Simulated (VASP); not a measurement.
**KPt: relaxation of cell and atoms with r2SCAN**

KPt:

```
Pt K
1.0
     3.00085    0.00000    0.00000
    -1.50042    2.59881    0.00000
     0.00000    0.00000    5.34558
Pt K
1 1
Direct
  0.66667 0.33333 0.00000
  0.00000 0.00000 0.50000
```

```yaml
Program: VASP 6.6.1
Task: relaxation of cell and atoms
Functional: r2SCAN
Potentials_or_basis: VASP PAW PBE potentials, release 64 (Pt, K_sv)
Cutoff: 600 eV
k_mesh: 10 × 10 × 5
Occupations: fermi-dirac, width 0.05 eV
Spin: no spin polarisation
Target_pressure: 5 GPa
Dipole_correction: no
Further_INCAR_settings: ALGO = Normal; EDIFF = 1e-06; IBRION = 2; EDIFFG = -0.01; NSW = 60; ISIF = 3
```

| Item | Value |
| --- | --- |
| Relaxed volume | 19.05 Å³/atom |
| Relaxed cell | a = 2.899 Å, b = 2.899 Å, c = 5.237 Å, α = 90.00°, β = 90.00°, γ = 120.00° |
| Space group after relaxing (to 0.1 Å) | P-6m2 (No. 187) |
| Energy change on relaxing (the run minimises the enthalpy) | +12.9 meV/atom |
| Ionic steps | 5 |
| Pressure after relaxing | 5.1 GPa |
| Band gap on the k mesh | zero (an odd number of electrons rules out a gap without spin polarisation) |

Step by step:
```
step  energy change (eV)  largest force (eV/Å)  pressure (GPa)  volume (Å³)
   1              0.0000                0.0000           -1.92        41.69
   2              0.1010                0.0000            9.90        36.49
   3              0.0265                0.0000            5.04        38.13
   4              0.0257                0.0000            5.05        38.11
   5              0.0258                0.0000            5.05        38.11
```

Final structure:
```
CELL_PARAMETERS angstrom
2.89871 0.00000 0.00000
-1.44935 2.51035 0.00000
0.00000 0.00000 5.23708
ATOMIC_POSITIONS crystal
Pt 0.66667 0.33333 0.00000
K 0.00000 0.00000 0.50000
```

Levels at points of the mesh, in eV from the Fermi level:
| k point | band 8 | band 9 | band 10 | band 11 | band 12 | band 13 |
| --- | --- | --- | --- | --- | --- | --- |
| (0.00, 0.00, 0.00) | -2.85 | -1.26 | -1.26 | 1.68 | 2.12 | 5.68 |
| (0.50, 0.00, 0.00) | -1.90 | 0.13 | 0.34 | 1.65 | 2.21 | 4.25 |

It took 4.5 min on 1 thread of Intel Xeon 6975P-C, on a shared host, peak memory 0.21 GiB.

Caveat: the cell is relaxed towards a set pressure, so the run minimises the enthalpy, not the energy; the PAW data sets were made with another functional, which shifts forces and pressure a little; spin-orbit coupling is left out, which moves the levels of the heavy elements.
